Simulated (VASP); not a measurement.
# Zn (P6/mmm) in VASP: notebook

The runs below take Zn through relaxation of cell and atoms, single point, with PBEsol.

All numbers are computed with VASP 6.6.1; they aren't measurements. Logs are shortened: lines on timing, memory, paths and dates and some standing lists are left out, and cuts for length are marked.

### Step 1. The cell of the first run

It takes space group P6/mmm (No. 191, hexagonal). Conventional cell: a = 4.328 Å, b = 4.328 Å, c = 2.440 Å, α = 90.00°, β = 90.00°, γ = 120.00°. Zn (site symmetry -6m2) has 5 Zn at 2.44 to 2.50 Å within 3.2 Å.

This isn't the form of Zn at room conditions, which is hcp.

### Step 2. Relaxation of cell and atoms, PBEsol

Contents of INCAR:

```
PREC = Accurate ; ENCUT = 600
EDIFF = 1E-7 ; ISMEAR = 0
SIGMA = 0.1 ; LREAL = False
LASPH = True ; NELM = 100
ALGO = Fast ; ISIF = 3
LWAVE = False ; LCHARG = False
GGA = PS ; IBRION = 2
NSW = 100 ; EDIFFG = -0.01
```

Contents of KPOINTS:

```
Automatic mesh
0
Gamma
  15 15 22
```

Contents of POSCAR:

```
Zn
1.0
    4.3280096586      0.0000000000      0.0000000000
   -2.1640048293      3.7481663122      0.0000000000
    0.0000000000      0.0000000000      2.4396785936
Zn
2
Direct
    0.3333333333      0.6666666667      0.0000000000
    0.6666666667      0.3333333333      0.0000000000
```

Potentials or basis: VASP PAW PBE potentials, release 64 (Zn).

On the command line:

```
cat potpaw_PBE.64/Zn/POTCAR > POTCAR
mpirun -np 1 vasp_std > vasp.out
```

OUTCAR:

```text
PREC = Accurate
   ENCUT = 600
   EDIFF = 1E-7
   ISMEAR = 0
   LREAL = False
   LASPH = True
   NELM = 100
   ISIF = 3
   GGA = PS
   IBRION = 2
   NSW = 100
   EDIFFG = -0.01

 ion  position               nearest neighbor table
   1  0.333  0.667  0.000-   2 2.50   2 2.50   2 2.50
   2  0.667  0.333  0.000-   1 2.50   1 2.50   1 2.50

  LATTYP: Found a hexagonal cell.
 ALAT       =     4.3280096586
 C/A-ratio  =     0.5636952747

  Lattice vectors:

 A1 = (   4.3280096586,   0.0000000000,   0.0000000000)
 A2 = (  -2.1640048293,   3.7481663122,   0.0000000000)
 A3 = (   0.0000000000,   0.0000000000,   2.4396785936)

Analysis of symmetry for initial positions (statically):
=====================================================================
 Subroutine PRICEL returns:
 Original cell was already a primitive cell.

 Routine SETGRP: Setting up the symmetry group for a
 hexagonal supercell.

 Subroutine GETGRP returns: Found 24 space group operations
 (whereof 24 operations were pure point group operations)
 out of a pool of 24 trial point group operations.

The static configuration has the point symmetry D_6h.

Analysis of symmetry for dynamics (positions and initial velocities):
=====================================================================
 Subroutine PRICEL returns:
 Original cell was already a primitive cell.

 Routine SETGRP: Setting up the symmetry group for a
 hexagonal supercell.

 Subroutine GETGRP returns: Found 24 space group operations
 (whereof 24 operations were pure point group operations)
 out of a pool of 24 trial point group operations.

The dynamic configuration has the point symmetry D_6h.

 Subroutine INISYM returns: Found 24 space group operations
 (whereof 24 operations are pure point group operations),
 and found     1 'primitive' translations

----------------------------------------------------------------------------------------

                                     Primitive cell

  volume of cell :      39.5767

  direct lattice vectors                    reciprocal lattice vectors
     4.328009659  0.000000000  0.000000000     0.231053089  0.133398563  0.000000000
    -2.164004829  3.748166312  0.000000000     0.000000000  0.266797126  0.000000000
     0.000000000  0.000000000  2.439678594     0.000000000  0.000000000  0.409890058

  length of vectors
     4.328009659  4.328009659  2.439678594     0.266797126  0.266797126  0.409890058

  position of ions in fractional coordinates (direct lattice)
     0.333333333  0.666666667  0.000000000
     0.666666667  0.333333333  0.000000000

  ion indices of the primitive-cell ions
   primitive index   ion index
                 1           1
                 2           2

----------------------------------------------------------------------------------------

 KPOINTS: Automatic mesh

Automatic generation of k-mesh.
 Grid dimensions read from file:
 generate k-points for:   15   15   22

 Generating k-lattice:

  Cartesian coordinates                     Fractional coordinates (reciprocal lattice)
     0.015403539  0.008893238  0.000000000     0.066666667  0.000000000  0.000000000
     0.000000000  0.017786475  0.000000000     0.000000000  0.066666667  0.000000000
     0.000000000  0.000000000  0.018631366     0.000000000  0.000000000  0.045454545

  Length of vectors
     0.017786475  0.017786475  0.018631366

  Shift w.r.t. Gamma in fractional coordinates (k-lattice)
     0.000000000  0.000000000  0.000000000

 Subroutine IBZKPT returns following result:
 ===========================================

 Found    324 irreducible k-points:

 Following reciprocal coordinates:
            Coordinates               Weight
  0.000000  0.000000  0.000000      1.000000
  0.066667  0.000000  0.000000      6.000000
  0.133333  0.000000  0.000000      6.000000
  0.200000  0.000000  0.000000      6.000000
  0.266667  0.000000  0.000000      6.000000
  0.333333  0.000000  0.000000      6.000000
[... 16 lines left out ...]
  0.333333  0.200000  0.000000     12.000000
  0.400000  0.200000  0.000000      6.000000
 [... further k-points ...]
   k-points           NKPTS =    324   k-points in BZ     NKDIM =    324   number of bands    NBANDS=     16
   number of dos      NEDOS =    301   number of ions     NIONS =      2
   total plane-waves  NPLWV =  25920
   dimension x,y,z NGX =    36 NGY =   36 NGZ =   20
   dimension x,y,z NGXF=    72 NGYF=   72 NGZF=   40
   ions per type =               2
   NGX,Y,Z   is equivalent  to a cutoff of  13.83, 13.83, 13.63 a.u.
   NGXF,Y,Z  is equivalent  to a cutoff of  27.66, 27.66, 27.26 a.u.
 SYSTEM =  unknown system
   PREC   = accura    normal or accurate (medium, high low for compatibility)
   ISTART =      0    job   : 0-new  1-cont  2-samecut
   ICHARG =      2    charge: 1-file 2-atom 10-const
   ISPIN  =      1    spin polarized calculation?
   LNONCOLLINEAR =      F non collinear calculations
   LSORBIT =      F    spin-orbit coupling
   LASPH  =      T    aspherical Exc in radial PAW
   ENCUT  =  600.0 eV  44.10 Ry    6.64 a.u.   8.64  8.64  4.87*2*pi/ulx,y,z
   NELM   =    100;   NELMIN=  2; NELMDL= -5     # of ELM steps
   EDIFF  = 0.1E-06   stopping-criterion for ELM
   LREAL  =      F    real-space projection
   EDIFFG = -.1E-01   stopping-criterion for IOM
   NSW    =    100    number of steps for IOM
   IBRION =      2    ionic relax: 0-MD 1-quasi-New 2-CG
   NFREE  =      1    steps in history (QN), initial steepest desc. (CG)
   ISIF   =      3    stress and relaxation
   ISYM   =      2    0-nonsym 1-usesym 2-fastsym
   POTIM  = 0.5000    time-step for ionic-motion
   TEBEG  =    0.0;   TEEND  =   0.0 temperature during run
   PSTRESS=    0.0 pullay stress
   NELECT =      24.0000    total number of electrons
   NUPDOWN=      -1.0000    fix difference up-down
   EMIN   =  10.00;   EMAX   =-10.00  energy-range for DOS
   EFERMI =   0.00;   METHOD = LEGACY
   ISMEAR =     0;   SIGMA  =   0.10  broadening in eV -4-tet -1-fermi 0-gaus
   EFERMI_NEDOS =   21; number of points for ismear=-14 and -15
   IALGO  =     68    algorithm
   IMIX   =      4    mixing-type and parameters
     AMIX     =   0.40;   BMIX     =  1.00
     AMIX_MAG =   1.60;   BMIX_MAG =  1.00
  volume/ion in A,a.u.               =      19.79       133.54
  Fermi-wavevector in a.u.,A,eV,Ry     =   1.385688  2.618570 26.124958  1.920130
  Thomas-Fermi vector in A             =   2.510074
   LORBIT       =      0    0 simple, 1 ext, 2 COOP (PROOUT), +10 PAW based schemes
   GGA     = PS    functional components
   LHFCALC =     F    Hartree Fock is set to
   AEXX    =    0.0000 exact exchange contribution
   IVDW    =     0    specifies the selected vdW correction
   LEPSILON=     F    determine dielectric tensor
   LRPA    =     F    only Hartree local field effects (RPA)
 conjugate gradient relaxation of ions
 non-spin polarized calculation
 RMM-DIIS sequential band-by-band and
 Gauss-broadening in eV      SIGMA  =   0.10
  energy-cutoff  :      600.00
  volume of cell :       39.58
 maximum number of plane-waves:      1350
 NGX is ok and might be reduce to    36

--------------------------------------- Ionic step        1  -------------------------------------------

 number of electron      24.0000014 magnetization

 Free energy of the ion-electron system (eV)
  ---------------------------------------------------
  ext. energy  EPLUGINS =         0.00000000
  ---------------------------------------------------
  free energy    TOTEN  =        -2.35381800 eV

  energy without entropy =       -2.35002100  energy(sigma->0) =       -2.35191950

------------------------ aborting loop because EDIFF is reached ----------------------------------------

  FORCE on cell =-STRESS in cart. coord.  units (eV):
  Direction    XX          YY          ZZ          XY          YZ          ZX
  --------------------------------------------------------------------------------------
  -------------------------------------------------------------------------------------
  Total        0.1808302      0.1808302     -0.1814688      0.0000000     -0.0000000      0.0000000
  in kB        7.3205170      7.3205170     -7.3463719      0.0000000     -0.0000000      0.0000000
  external PRESSURE =       2.4315540 kB  Pullay stress =       0.0000000 kB
[... 93 lines left out ...]
  energy  without entropy=       -2.3521700428  energy(sigma->0) =       -2.35414686

--------------------------------------- Ionic step        4  -------------------------------------------

 number of electron      24.0000006 magnetization

 Free energy of the ion-electron system (eV)
  ---------------------------------------------------
  ext. energy  EPLUGINS =         0.00000000
  ---------------------------------------------------
  free energy    TOTEN  =        -2.35614151 eV

  energy without entropy =       -2.35220727  energy(sigma->0) =       -2.35417439

 E-fermi :   0.9050     XC(G=0): -10.0568

 val. band max:        0.8989451739   @ k =   0.3333   0.0667   0.1364
 cond. band min:       0.9079702558   @ k =   0.3333   0.2000   0.5000
 fundamental gap:      0.0090250819
 Fermi energy:         0.9050449427

 k-point     1 :       0.0000    0.0000    0.0000
  band No.  band energies     occupation
      1      -7.9251      2.00000
      2      -7.1143      2.00000
      3      -7.1066      2.00000
      4      -6.5648      2.00000
      5      -6.5648      2.00000
      6      -6.3491      2.00000
[... 8 lines left out ...]
     15       5.7149      0.00000
     16       5.7150      0.00000
[... 420 lines left out ...]
  band No.  band energies     occupation
      1      -7.3617      2.00000
      2      -7.2629      2.00000
      3      -6.9371      2.00000
      4      -6.7099      2.00000
      5      -6.6322      2.00000
      6      -6.0324      2.00000
[... 8 lines left out ...]
     15       9.1342      0.00000
     16       9.8904      0.00000

 [... further k-points ...]

------------------------ aborting loop because EDIFF is reached ----------------------------------------

  FORCE on cell =-STRESS in cart. coord.  units (eV):
  Direction    XX          YY          ZZ          XY          YZ          ZX
  --------------------------------------------------------------------------------------
  -------------------------------------------------------------------------------------
  Total       -0.0053579     -0.0053579      0.0067544      0.0000000      0.0000000      0.0000000
  in kB       -0.2150729     -0.2150729      0.2711279      0.0000000      0.0000000      0.0000000
  external PRESSURE =      -0.0530060 kB  Pullay stress =       0.0000000 kB
[... 17 lines left out ...]
  FREE ENERGIE OF THE ION-ELECTRON SYSTEM (eV)
  ---------------------------------------------------
  free  energy   TOTEN  =        -2.3561415101 eV

  energy  without entropy=       -2.3522072734  energy(sigma->0) =       -2.35417439

 reached required accuracy - stopping structural energy minimisation
```

Run time: 3.5 min. Hardware: 1 thread of Intel Xeon 6975P-C (Granite Rapids), shared host; peak memory 0.33 GiB.

What came out:

```yaml
Free_energy: -2.3561 eV
Relaxed_volume: 19.96 Å³/atom
Relaxed_cell: a = 4.365 Å, b = 4.365 Å, c = 2.419 Å, α = 90.00°, β = 90.00°, γ = 120.00°
Space_group_after_relaxing_to_0.1_Å: P6/mmm (No. 191)
Energy_gained_by_relaxing: 1.2 meV/atom
Ionic_steps: 4
Pressure_after_relaxing: 0.0 GPa
Band_gap_on_the_k_mesh: zero (bands 12 and 13 overlap by 6.00 eV)
```

Step by step:
```
step  energy change (eV)  largest force (eV/Å)  pressure (GPa)  volume (Å³)
   1              0.0000                0.0000            0.24        39.58
   2             -0.0018                0.0000            0.17        39.75
   3             -0.0023                0.0000            0.03        39.93
   4             -0.0023                0.0000           -0.01        39.91
```

Final structure:
```cif
data_structure
_symmetry_space_group_name_H-M 'P 1'
_symmetry_Int_Tables_number 1
_cell_length_a 4.3653
_cell_length_b 4.3653
_cell_length_c 2.4186
_cell_angle_alpha 90.000
_cell_angle_beta 90.000
_cell_angle_gamma 120.000
_cell_volume 39.91
loop_
_atom_site_label
_atom_site_type_symbol
_atom_site_fract_x
_atom_site_fract_y
_atom_site_fract_z
_atom_site_occupancy
Zn1 Zn 0.33333 0.66667 0.00000 1
Zn2 Zn 0.66667 0.33333 0.00000 1
```

Caveat: the PAW data sets were made with another functional, which shifts forces and pressure a little.

### Step 3. Single point, PBEsol

Contents of INCAR:

```
SYSTEM = Zn
ALGO = Normal ; EDIFF = 1E-6
ENCUT = 500 ; GGA = PS
GGA_COMPAT = .FALSE. ; ISIF = 2
ISMEAR = 0 ; LASPH = .TRUE.
LCHARG = .FALSE. ; LREAL = .FALSE.
LWAVE = .FALSE. ; NBANDS = 12
NELM = 120 ; PREC = Accurate
SIGMA = 0.1
```

Contents of KPOINTS:

```
k-points
0
G
  9 9 8
  0 0 0
```

Contents of POSCAR:

```
Zn
1.0
    2.6709001415      0.0000000000      0.0000000000
   -1.3354500708      2.3130673735      0.0000000000
    0.0000000000      0.0000000000      2.4956223197
Zn
1
Direct
    0.0000000000      0.0000000000      0.0000000000
```

Potentials or basis: VASP PAW PBE potentials, release 64 (Zn).

On the command line:

```
cat potpaw_PBE.64/Zn/POTCAR > POTCAR
mpirun -np 1 vasp_std > vasp.out
```

It took 6.9 s on 1 thread of Intel Xeon 8481C, shared host; peak memory 0.12 GiB.

It converged, with:

| Property | Result |
| --- | --- |
| Free energy | -1.3801 eV |
| Pressure | 2.4 GPa |
| Band gap on the k mesh | zero (bands 6 and 7 overlap by 6.83 eV) |

Stress tensor (GPa, compression positive):
```
-0.09  0.00  0.00
 0.00 -0.09  0.00
 0.00  0.00  7.47
```

Levels at points of the mesh, in eV from the Fermi level:
```csv
k point,band 2,band 3,band 4,band 5,band 6,band 7,band 8,band 9,band 10,band 11
"(0.00, 0.00, 0.00)",-8.65,-7.87,-7.87,-7.16,-7.16,13.16,16.50,16.50,16.63,18.59
"(0.00, 0.00, 0.50)",-7.77,-7.77,-7.60,-7.60,-3.84,-3.16,22.37,22.37,22.99,23.06
```

Caveat: the stress differs along the axes, from -0 to 7 GPa; the PAW data sets were made with another functional, which shifts forces and pressure a little.

The gap in the log of VASP goes by the Fermi energy; the results here count the filled bands.